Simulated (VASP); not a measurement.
CaF2: single point with LDA

The system is CaF2.

```
Ca F
1.0
     3.72441    0.00000    0.00000
     0.00000    3.72441    0.00000
     0.00000    0.00000    3.00261
Ca F
1 2
Cartesian
  0.0000 0.0000 1.5013
  1.8622 0.0000 0.0000
  0.0000 1.8622 0.0000
```

```yaml
Program: VASP 6.6.1
Task: single point
Functional: LDA
Potentials_or_basis: VASP PAW LDA potentials, release 64 (Ca_sv, F)
Cutoff: 600 eV
k_mesh: 7 × 7 × 9
Occupations: fermi-dirac, width 0.05 eV
Spin: no spin polarisation
```

```yaml
Pressure: -6.7 GPa
Band_gap_on_the_k_mesh: 4.94 eV, indirect (least direct gap 5.50 eV)
```

Stress tensor (GPa, compression positive):
```
-6.60  0.00  0.00
 0.00 -6.60  0.00
 0.00  0.00 -6.89
```

Levels at points of the mesh, in eV from the valence-band top:
| k point | band 8 | band 9 | band 10 | band 11 | band 12 | band 13 | band 14 | band 15 | band 16 | band 17 |
| --- | --- | --- | --- | --- | --- | --- | --- | --- | --- | --- |
| (0.00, 0.00, 0.00) | -2.36 | -1.44 | -1.05 | -0.56 | -0.56 | 4.94 | 6.33 | 7.62 | 8.32 | 9.14 |

Run time: 19 s on 1 thread of AMD EPYC 9R45 96-Core Processor (Zen 5), on a shared host, peak memory 0.14 GiB.

A k mesh can miss the band edges. LDA gaps usually lie below the measured ones, often by a third to a half.
